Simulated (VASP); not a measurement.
# Rb2ZrH4 (I-4m2) in VASP: single point with PBE

Aim: the single point of Rb2ZrH4 with PBE.

Program: VASP 6.6.1. These are calculated values, not measurements. Logs are shortened: lines on timing, memory, paths and dates and some standing lists are left out, and cuts for length are marked.

**1. The cell of the first run**

It takes space group I-4m2 (No. 119, tetragonal). The conventional cell has a = 3.339 Å, b = 3.339 Å, c = 22.092 Å, α = 90.00°, β = 90.00°, γ = 90.00°. Rb (site symmetry 2mm) has 8 H at 2.60 to 3.22 Å and 4 Rb at 3.34 Å within 3.4 Å. Zr (site symmetry -4m2) has 4 H at 2.13 Å within 2.8 Å. H (site symmetry 2mm) has 4 H at 2.36 Å and 4 Rb at 2.60 to 2.62 Å within 3.1 Å. Within 2.8 Å of H (site symmetry 2mm) lie 2 Zr at 2.13 Å.

The cell was generated, and may not be a known phase.

**2. Single point, PBE**

INCAR reads:

```
SYSTEM = Rb2ZrH4
ALGO = Normal
EDIFF = 1E-6
ENCUT = 500
GGA = PE
GGA_COMPAT = .FALSE.
ISIF = 2
ISMEAR = 0
LASPH = .TRUE.
LCHARG = .FALSE.
LREAL = .FALSE.
LWAVE = .FALSE.
NBANDS = 26
NELM = 120
PREC = Accurate
SIGMA = 0.15
```

KPOINTS reads:

```
k-points
0
G
  5 5 5
  0 0 0
```

POSCAR reads:

```
Rb2ZrH4
1.0
   -1.6695201328      1.6695201328     11.0461774393
    1.6695201328     -1.6695201328     11.0461774393
    1.6695201328      1.6695201328    -11.0461774393
Rb Zr H
2 1 4
Direct
    0.9090283367      0.9090283367      0.0000000000
    0.0909716633      0.0909716633      0.0000000000
    0.2500000000      0.7500000000      0.5000000000
    0.4993855536      0.9993855536      0.5000000000
    0.0006144464      0.5006144464      0.5000000000
    0.6899623418      0.6899623418      0.0000000000
    0.3100376582      0.3100376582      0.0000000000
```

Potentials or basis: VASP PAW PBE potentials, release 64 (Rb_sv, Zr_sv, H).

Run with:

```sh
cat potpaw_PBE.64/Rb_sv/POTCAR potpaw_PBE.64/Zr_sv/POTCAR potpaw_PBE.64/H/POTCAR > POTCAR
mpirun -np 1 vasp_std > vasp.out
```

OUTCAR:

```text
SYSTEM = Rb2ZrH4
   EDIFF = 1E-6
   ENCUT = 500
   GGA = PE
   ISIF = 2
   ISMEAR = 0
   LASPH = .TRUE.
   LREAL = .FALSE.
   NELM = 120
   PREC = Accurate

 ion  position               nearest neighbor table
   1  0.909  0.909  0.000-   4 2.60   4 2.60   5 2.62   5 2.62   7 3.22   7 3.22   7 3.22   7 3.22
                             3 3.89   3 3.89   2 4.02   2 5.23   2 5.23   2 5.23   2 5.23
   2  0.091  0.091  0.000-   5 2.60   5 2.60   4 2.62   4 2.62   6 3.22   6 3.22   6 3.22   6 3.22
                             3 3.89   3 3.89   1 4.02   1 5.23   1 5.23   1 5.23   1 5.23
   3  0.250  0.750  0.500-   7 2.13   6 2.13   7 2.13   6 2.13   1 3.89   2 3.89   2 3.89   1 3.89

   4  0.499  0.999  0.500-   1 2.60   1 2.60   2 2.62   2 2.62
   5  0.001  0.501  0.500-   2 2.60   2 2.60   1 2.62   1 2.62
   6  0.690  0.690  0.000-   3 2.13   3 2.13   2 3.22   2 3.22   2 3.22   2 3.22
   7  0.310  0.310  0.000-   3 2.13   3 2.13   1 3.22   1 3.22   1 3.22   1 3.22

  LATTYP: Found a body centered tetragonal cell.
 ALAT       =     3.3390402656
 C/A-ratio  =     6.6163786961

  Lattice vectors:

 A1 = (  -1.6695201328,   1.6695201328,  11.0461774393)
 A2 = (   1.6695201328,  -1.6695201328,  11.0461774393)
 A3 = (   1.6695201328,   1.6695201328, -11.0461774393)

Analysis of symmetry for initial positions (statically):
=====================================================================
 Subroutine PRICEL returns:
 Original cell was already a primitive cell.

 Routine SETGRP: Setting up the symmetry group for a
 body centered tetragonal supercell.

 Subroutine GETGRP returns: Found  8 space group operations
 (whereof  8 operations were pure point group operations)
 out of a pool of 16 trial point group operations.

The static configuration has the point symmetry D_2d.

Analysis of symmetry for dynamics (positions and initial velocities):
=====================================================================
 Subroutine PRICEL returns:
 Original cell was already a primitive cell.

 Routine SETGRP: Setting up the symmetry group for a
 body centered tetragonal supercell.

 Subroutine GETGRP returns: Found  8 space group operations
 (whereof  8 operations were pure point group operations)
 out of a pool of 16 trial point group operations.

The dynamic configuration has the point symmetry D_2d.

 Subroutine INISYM returns: Found  8 space group operations
 (whereof  8 operations are pure point group operations),
 and found     1 'primitive' translations

----------------------------------------------------------------------------------------
[... 103 lines left out ...]
   ISYM   =      2    0-nonsym 1-usesym 2-fastsym
   POTIM  = 0.5000    time-step for ionic-motion
   TEBEG  =    0.0;   TEEND  =   0.0 temperature during run
   PSTRESS=    0.0 pullay stress
   NELECT =      34.0000    total number of electrons
   NUPDOWN=      -1.0000    fix difference up-down
   EMIN   =  10.00;   EMAX   =-10.00  energy-range for DOS
   EFERMI =   0.00;   METHOD = LEGACY
   ISMEAR =     0;   SIGMA  =   0.15  broadening in eV -4-tet -1-fermi 0-gaus
   EFERMI_NEDOS =   21; number of points for ismear=-14 and -15
   IALGO  =     38    algorithm
   IMIX   =      4    mixing-type and parameters
     AMIX     =   0.40;   BMIX     =  1.00
     AMIX_MAG =   1.60;   BMIX_MAG =  1.00
  volume/ion in A,a.u.               =      17.59       118.73
  Fermi-wavevector in a.u.,A,eV,Ry     =   1.065981  2.014412 15.460504  1.136315
  Thomas-Fermi vector in A             =   2.201550
   LORBIT       =      0    0 simple, 1 ext, 2 COOP (PROOUT), +10 PAW based schemes
   GGA     = PE    functional components
   LHFCALC =     F    Hartree Fock is set to
   AEXX    =    0.0000 exact exchange contribution
   IVDW    =     0    specifies the selected vdW correction
   LEPSILON=     F    determine dielectric tensor
   LRPA    =     F    only Hartree local field effects (RPA)
 non-spin polarized calculation
 Gauss-broadening in eV      SIGMA  =   0.15
  energy-cutoff  :      500.00
  volume of cell :      123.16
 maximum number of plane-waves:      3160
 NGX is ok and might be reduce to    84

 number of electron      34.0000000 magnetization

 Free energy of the ion-electron system (eV)
  ---------------------------------------------------
  ext. energy  EPLUGINS =         0.00000000
  ---------------------------------------------------
  free energy    TOTEN  =       -21.19175047 eV

  energy without entropy =      -21.15524691  energy(sigma->0) =      -21.17349869

 E-fermi :   2.5864     XC(G=0):  -8.5883

 val. band max:        2.5857889435   @ k =  -0.2000   0.4000   0.2000
 cond. band min:       2.8888020717   @ k =  -0.2000   0.2000   0.0000
 fundamental gap:      0.3030131282
 Fermi energy:         2.5863792962

 k-point     1 :       0.0000    0.0000    0.0000
  band No.  band energies     occupation
      1     -46.7180      2.00000
      2     -25.5217      2.00000
      3     -25.5085      2.00000
      4     -24.9108      2.00000
      5     -24.4713      2.00000
      6     -24.4713      2.00000
[... 511 lines left out ...]
     25       7.4310      0.00000
     26       7.6602      0.00000

------------------------ aborting loop because EDIFF is reached ----------------------------------------

  FORCE on cell =-STRESS in cart. coord.  units (eV):
  Direction    XX          YY          ZZ          XY          YZ          ZX
  --------------------------------------------------------------------------------------
  -------------------------------------------------------------------------------------
  Total       -0.1111586     -0.1111586     -0.0618891      0.0000000      0.0000000      0.0000000
  in kB       -1.4461005     -1.4461005     -0.8051368      0.0000000      0.0000000      0.0000000
  external PRESSURE =      -1.2324459 kB  Pullay stress =       0.0000000 kB

 VOLUME and BASIS-vectors are now :
 -----------------------------------------------------------------------------
  energy-cutoff  :      500.00
  volume of cell :      123.16
      direct lattice vectors                 reciprocal lattice vectors
    -1.669520133  1.669520133 11.046177439     0.000000000  0.299487254  0.045264527
     1.669520133 -1.669520133 11.046177439     0.299487254  0.000000000  0.045264527
     1.669520133  1.669520133-11.046177439     0.299487254  0.299487254  0.000000000

 POSITION                                       TOTAL-FORCE (eV/Angst)
 -----------------------------------------------------------------------------------
      0.00000      0.00000     20.08258         0.000000     -0.000000     -0.022384
      0.00000      0.00000      2.00978         0.000000     -0.000000      0.022384
      1.66952     -0.00000      5.52309         0.000000     -0.000000     -0.000000
      1.66952      0.00000     11.03260         0.000000     -0.000000     -0.001476
      1.66952      0.00000      0.01357         0.000000     -0.000000      0.001476
      0.00000      0.00000     15.24289        -0.000000      0.000000      0.032814
      0.00000      0.00000      6.84946        -0.000000      0.000000     -0.032814
 -----------------------------------------------------------------------------------
    total drift:                                0.000000     -0.000000      0.000000

  FREE ENERGIE OF THE ION-ELECTRON SYSTEM (eV)
  ---------------------------------------------------
  free  energy   TOTEN  =       -21.1917504660 eV

  energy  without entropy=      -21.1552469147  energy(sigma->0) =      -21.17349869
```

Run time: 9.8 min. Hardware: 1 thread of Intel Xeon (Emerald Rapids), shared host; peak memory 1.1 GiB.

Results:

* Free energy: -21.1918 eV
* Pressure: -0.1 GPa
* Largest force: 0.033 eV/Å
* Band gap on the k mesh: 0.01 eV (least direct gap 0.12 eV)

Forces on the atoms (eV/Å):
```
Rb   0.000  0.000 -0.022
Rb   0.000  0.000  0.022
Zr   0.000  0.000  0.000
H    0.000  0.000 -0.001
H    0.000  0.000  0.001
H    0.000  0.000  0.033
H    0.000  0.000 -0.033
```

Caveat: the smearing spreads over this small gap. A k mesh can miss the band edges.

The gap in the log of VASP goes by the Fermi energy; the results here count the filled bands.